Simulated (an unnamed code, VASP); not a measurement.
## Te2W: VASP beside the unnamed code

```
Te W
1.0
     3.40418    0.00000    0.00000
    -1.70209    2.94811    0.00000
     0.00000    0.00000   21.64000
Te W
2 1
Direct
  0.66667 0.33333 0.33750
  0.66667 0.33333 0.50677
  0.33333 0.66667 0.42206
```

Alike in both runs: task single point; functional LDA; k mesh 12 × 12 × 1; occupations gaussian, width 0.04 eV; no spin polarisation.

|  | VASP | unnamed code |
| --- | --- | --- |
| version | VASP 6.6.1 | unnamed code |
| potentials or method | VASP PAW LDA potentials, release 64 (Te, W_sv) | scalar-relativistic, plane waves, PAW |
| plane-wave cutoff (eV) | 400 | 420 |
| valence electrons in the cell | 26 | 46 |

VASP gave:

- gap on the k mesh at the Fermi level (eV): 1.29
- least direct gap on the mesh (eV): 1.50
- rms of the force components (eV/Å): 0.032

Question: Estimate the unnamed code's values.

Answer: gap on the k mesh at the Fermi level (eV): 1.28; least direct gap on the mesh (eV): 1.50; rms of the force components (eV/Å): 0.020.

The unnamed code warns that its potentials were made for another functional, while VASP's fit it. LDA's correlation is that of Perdew and Zunger in VASP and of Perdew and Wang (1992) in the unnamed code. VASP's potentials hold 26 valence electrons a cell and the unnamed code's 46, so a difference there can come from the potentials and not from the codes. The unnamed code's warnings: xc potential rough in thin density.

Neither program's run includes spin-orbit coupling.

Time and hardware:

- unnamed code: 7 s of wall time on 2 threads of an Arm Neoverse V2, started by `dft run input.yaml --threads 2 --pin off --max-ram 5120MiB --backend cpu --events-out ev --progress --plain --runs-dir out`.

Each time is that of a single run on a host shared with other jobs, which can slow it. A run may also have computed things that aren't shown. The unnamed code was a development build. These times show the scale of the cost.
